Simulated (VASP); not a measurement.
# InSb in VASP: a series of runs, part 2 of 2

VASP 6.6.1.

## Step 3: Single point, LDA

Input file INCAR:

```
SYSTEM = InSb
  PREC = Accurate
  ENCUT = 520
  EDIFF = 1E-7
  ISMEAR = -1
  SIGMA = 0.1
  LREAL = Auto
  LASPH = .True.
  NELM = 60
  ALGO = Normal
  ISIF = 2
  LWAVE = .False.
  LCHARG = .False.
  GGA = CA
  NBANDS = 86
```

Input file KPOINTS:

```
regular mesh
0
Gamma
  2 2 1
  0 0 0
```

Input file POSCAR:

```
InSb
1.0
    9.1499620000      0.0000000000      0.0000000000
    4.5749810000      7.9240990000      0.0000000000
    0.0000000000      0.0000000000     17.6693200000
In Sb
8 8
Direct
    0.0000000000      0.0000000000      0.0565952736
    0.0000041616      0.4999937532      0.0565952736
    0.5000020765      0.0000000000      0.0565952736
    0.5000062382      0.4999937532      0.0565952736
    0.7088305265      0.6216479628      0.2612607616
    0.7227618467      0.1053242772      0.2616795666
    0.2126045360      0.6406532781      0.2526865776
    0.2348476934      0.1268535388      0.2519621581
    0.1789789524      0.1520551422      0.0734776437
    0.1684058546      0.6693126878      0.0855777132
    0.6722308407      0.1607248976      0.0861889422
    0.6442606733      0.6739567489      0.0996755959
    0.8735435803      0.7798741535      0.3045165292
    0.8861638906      0.3009048726      0.3061464731
    0.3861960001      0.7776909400      0.2979005417
    0.4038932591      0.2975732635      0.3156884362
```

Potentials or basis: VASP PAW LDA potentials, release 64 (In_d, Sb).

Started as:

```bash
cat potpaw_LDA.64/In_d/POTCAR potpaw_LDA.64/Sb/POTCAR > POTCAR
mpirun -np 1 vasp_std > vasp.out
```

OUTCAR:

```text
SYSTEM = InSb
   PREC = Accurate
   ENCUT = 520
   EDIFF = 1E-7
   ISMEAR = -1
   LREAL = Auto
   LASPH = .True.
   NELM = 60
   ISIF = 2
   GGA = CA

 ion  position               nearest neighbor table
   1  0.000  0.000  0.057-   9 2.64  11 2.65  10 2.67
   2  0.000  0.500  0.057-  10 2.72   9 2.77  12 2.92
   3  0.500  0.000  0.057-   9 2.56  11 2.69  12 2.70
   4  0.500  0.500  0.057-  12 2.64  10 2.68  11 2.74
   5  0.709  0.622  0.261-  15 2.64  14 2.67  13 2.67  12 2.91
   6  0.723  0.105  0.262-  13 2.69  16 2.72  14 2.95  11 3.14
   7  0.213  0.641  0.253-  15 2.59  13 2.85  16 2.94  10 2.97
   8  0.235  0.127  0.252-  15 2.89  16 2.92  14 2.92   9 3.18
   9  0.179  0.152  0.073-   3 2.56   1 2.64   2 2.77   8 3.18
  10  0.168  0.669  0.086-   1 2.67   4 2.68   2 2.72   7 2.97
  11  0.672  0.161  0.086-   1 2.65   3 2.69   4 2.74   6 3.14
  12  0.644  0.674  0.100-   4 2.64   3 2.70   5 2.91   2 2.92
  13  0.874  0.780  0.305-   5 2.67   6 2.69   7 2.85
  14  0.886  0.301  0.306-   5 2.67   8 2.92   6 2.95
  15  0.386  0.778  0.298-   7 2.59   5 2.64   8 2.89
  16  0.404  0.298  0.316-   6 2.72   8 2.92   7 2.94

  LATTYP: Found a hexagonal cell.
 ALAT       =     9.1499615361
 C/A-ratio  =     1.9310813417

  Lattice vectors:

 A1 = (  -4.5749810000,  -7.9240990000,   0.0000000000)
 A2 = (   9.1499620000,   0.0000000000,   0.0000000000)
 A3 = (   0.0000000000,   0.0000000000,  17.6693200000)

Analysis of symmetry for initial positions (statically):
=====================================================================
 Subroutine PRICEL returns:
 Original cell was already a primitive cell.

 Routine SETGRP: Setting up the symmetry group for a
 hexagonal supercell.

 Subroutine GETGRP returns: Found  1 space group operations
 (whereof  1 operations were pure point group operations)
 out of a pool of 24 trial point group operations.

The static configuration has the point symmetry C_1 .

Analysis of symmetry for dynamics (positions and initial velocities):
=====================================================================
 Subroutine PRICEL returns:
 Original cell was already a primitive cell.

 Routine SETGRP: Setting up the symmetry group for a
 hexagonal supercell.

 Subroutine GETGRP returns: Found  1 space group operations
 (whereof  1 operations were pure point group operations)
 out of a pool of 24 trial point group operations.

The dynamic configuration has the point symmetry C_1 .

 Subroutine INISYM returns: Found  1 space group operations
 (whereof  1 operations are pure point group operations),
 and found     1 'primitive' translations

----------------------------------------------------------------------------------------

                                     Primitive cell

  volume of cell :    1281.1177

  direct lattice vectors                    reciprocal lattice vectors
     9.149962000  0.000000000  0.000000000     0.109290071 -0.063098656  0.000000000
     4.574981000  7.924099000  0.000000000     0.000000000  0.126197313  0.000000000
     0.000000000  0.000000000 17.669320000     0.000000000  0.000000000  0.056595274

  length of vectors
     9.149962000  9.149961536 17.669320000     0.126197306  0.126197313  0.056595274
[... 61 lines left out ...]

 Found      4 irreducible k-points:

 Following reciprocal coordinates:
            Coordinates               Weight
  0.000000  0.000000  0.000000      1.000000
  0.500000 -0.000000  0.000000      1.000000
  0.500000  0.500000  0.000000      1.000000
  0.000000  0.500000  0.000000      1.000000
   k-points           NKPTS =      4   k-points in BZ     NKDIM =      4   number of bands    NBANDS=     86
   number of dos      NEDOS =    301   number of ions     NIONS =     16
   total plane-waves  NPLWV = 686000
   dimension x,y,z NGX =    70 NGY =   70 NGZ =  140
   dimension x,y,z NGXF=   140 NGYF=  140 NGZF=  280
   ions per type =               8   8
   NGX,Y,Z   is equivalent  to a cutoff of  12.72, 12.72, 13.17 a.u.
   NGXF,Y,Z  is equivalent  to a cutoff of  25.44, 25.44, 26.34 a.u.
 SYSTEM =  InSb
   PREC   = accura    normal or accurate (medium, high low for compatibility)
   ISTART =      0    job   : 0-new  1-cont  2-samecut
   ICHARG =      2    charge: 1-file 2-atom 10-const
   ISPIN  =      1    spin polarized calculation?
   LNONCOLLINEAR =      F non collinear calculations
   LSORBIT =      F    spin-orbit coupling
   LASPH  =      T    aspherical Exc in radial PAW
   ENCUT  =  520.0 eV  38.22 Ry    6.18 a.u.  17.01 17.01 32.85*2*pi/ulx,y,z
   NELM   =     60;   NELMIN=  2; NELMDL= -5     # of ELM steps
   EDIFF  = 0.1E-06   stopping-criterion for ELM
   LREAL  =      T    real-space projection
   EDIFFG = 0.1E-05   stopping-criterion for IOM
   NSW    =      0    number of steps for IOM
   IBRION =     -1    ionic relax: 0-MD 1-quasi-New 2-CG
   NFREE  =      0    steps in history (QN), initial steepest desc. (CG)
   ISIF   =      2    stress and relaxation
   ISYM   =      2    0-nonsym 1-usesym 2-fastsym
   POTIM  = 0.5000    time-step for ionic-motion
   TEBEG  =    0.0;   TEEND  =   0.0 temperature during run
   PSTRESS=    0.0 pullay stress
   NELECT =     144.0000    total number of electrons
   NUPDOWN=      -1.0000    fix difference up-down
   EMIN   =  10.00;   EMAX   =-10.00  energy-range for DOS
   EFERMI =   0.00;   METHOD = LEGACY
   ISMEAR =    -1;   SIGMA  =   0.10  broadening in eV -4-tet -1-fermi 0-gaus
   EFERMI_NEDOS =   21; number of points for ismear=-14 and -15
   IALGO  =     38    algorithm
   IMIX   =      4    mixing-type and parameters
     AMIX     =   0.40;   BMIX     =  1.00
     AMIX_MAG =   1.60;   BMIX_MAG =  1.00
  volume/ion in A,a.u.               =      80.07       540.34
  Fermi-wavevector in a.u.,A,eV,Ry     =   0.790071  1.493017  8.492917  0.624212
  Thomas-Fermi vector in A             =   1.895339
   LORBIT       =      0    0 simple, 1 ext, 2 COOP (PROOUT), +10 PAW based schemes
   GGA     = CA    functional components
   LHFCALC =     F    Hartree Fock is set to
   AEXX    =    0.0000 exact exchange contribution
   IVDW    =     0    specifies the selected vdW correction
   LEPSILON=     F    determine dielectric tensor
   LRPA    =     F    only Hartree local field effects (RPA)
 non-spin polarized calculation
  energy-cutoff  :      520.00
  volume of cell :     1281.12
 maximum number of plane-waves:     34500
 NGX is ok and might be reduce to    70

 number of electron     144.0000009 magnetization

 Free energy of the ion-electron system (eV)
  ---------------------------------------------------
  ext. energy  EPLUGINS =         0.00000000
  ---------------------------------------------------
  free energy    TOTEN  =       -58.19529106 eV

  energy without entropy =      -58.06320056  energy(sigma->0) =      -58.12924581

 E-fermi :  -0.4779     XC(G=0):  -4.4972

 val. band max:       -0.4883437825   @ k =   0.0000   0.0000   0.0000
 cond. band min:      -0.0236805646   @ k =   0.0000   0.0000   0.0000
 fundamental gap:      0.4646632179
 Fermi energy:        -0.4779154855

 k-point     1 :       0.0000    0.0000    0.0000
  band No.  band energies     occupation
      1     -15.8489      2.00000
      2     -15.8096      2.00000
      3     -15.7889      2.00000
      4     -15.7637      2.00000
      5     -15.7427      2.00000
      6     -15.7150      2.00000
[... 337 lines left out ...]
     83       2.3713      0.00000
     84       2.6334      0.00000
 [bands above 84 left out]

------------------------ aborting loop because EDIFF is reached ----------------------------------------

  FORCE on cell =-STRESS in cart. coord.  units (eV):
  Direction    XX          YY          ZZ          XY          YZ          ZX
  --------------------------------------------------------------------------------------
  -------------------------------------------------------------------------------------
  Total       10.3530633      6.0268615     -0.2332137      0.0135371      1.3325906      0.2778007
  in kB       12.9476346      7.5372475     -0.2916592      0.0169296      1.6665498      0.3474201
  external PRESSURE =       6.7310743 kB  Pullay stress =       0.0000000 kB

 VOLUME and BASIS-vectors are now :
 -----------------------------------------------------------------------------
  energy-cutoff  :      520.00
  volume of cell :     1281.12
      direct lattice vectors                 reciprocal lattice vectors
     9.149962000  0.000000000  0.000000000     0.109290071 -0.063098656  0.000000000
     4.574981000  7.924099000  0.000000000     0.000000000  0.126197313  0.000000000
     0.000000000  0.000000000 17.669320000     0.000000000  0.000000000  0.056595274

 POSITION                                       TOTAL-FORCE (eV/Angst)
 -----------------------------------------------------------------------------------
      0.00000      0.00000      1.00000        -0.084178     -0.120661     -0.294694
      2.28750      3.96200      1.00000        -0.804521      0.174807      0.169584
      4.57500      0.00000      1.00000         0.866392     -0.544774     -0.336100
      6.86250      3.96200      1.00000        -0.245934     -0.478936     -0.289701
      9.32980      4.92600      4.61630         0.214055     -0.315320     -0.676272
      7.09510      0.83460      4.62370         0.649537      0.716350     -0.427585
[... 8 lines left out ...]
      7.09160      6.16250      5.26370         0.277591      1.697032      0.775814
      5.05700      2.35800      5.57800        -0.914066      0.374049     -0.267844
 -----------------------------------------------------------------------------------
    total drift:                                0.008327      0.010480     -0.059140

  FREE ENERGIE OF THE ION-ELECTRON SYSTEM (eV)
  ---------------------------------------------------
  free  energy   TOTEN  =       -58.1952910571 eV

  energy  without entropy=      -58.0632005566  energy(sigma->0) =      -58.12924581
```

It took 28 min on 1 thread of AMD EPYC 7R43 (Zen 3), shared host; peak memory 1 GiB.

What came out:

* Free energy: -58.1953 eV
* Largest force: 1.886 eV/Å
* Band gap on the k mesh: 0.07 eV

Forces on the atoms (eV/Å):
```
In  -0.084 -0.121 -0.295
In  -0.805  0.175  0.170
In   0.866 -0.545 -0.336
In  -0.246 -0.479 -0.290
In   0.214 -0.315 -0.676
In   0.650  0.716 -0.428
In  -1.275 -1.045 -0.267
In  -0.143  0.171  0.200
Sb  -0.495  1.185  0.516
Sb  -0.220 -0.418  0.188
Sb  -0.206  0.391  0.466
Sb   1.369 -0.411 -0.166
Sb   1.009 -0.048  0.425
Sb   0.001 -1.328 -0.014
Sb   0.278  1.697  0.776
Sb  -0.914  0.374 -0.268
```

Caveat: the smearing spreads over this small gap; there is no dipole correction, which matters where the two faces differ; semilocal functionals underestimate gaps, and a narrow one can read as zero; spin-orbit coupling is left out, which moves the levels of the heavy elements.

The gap in the log of VASP goes by the Fermi energy; the results here count the filled bands.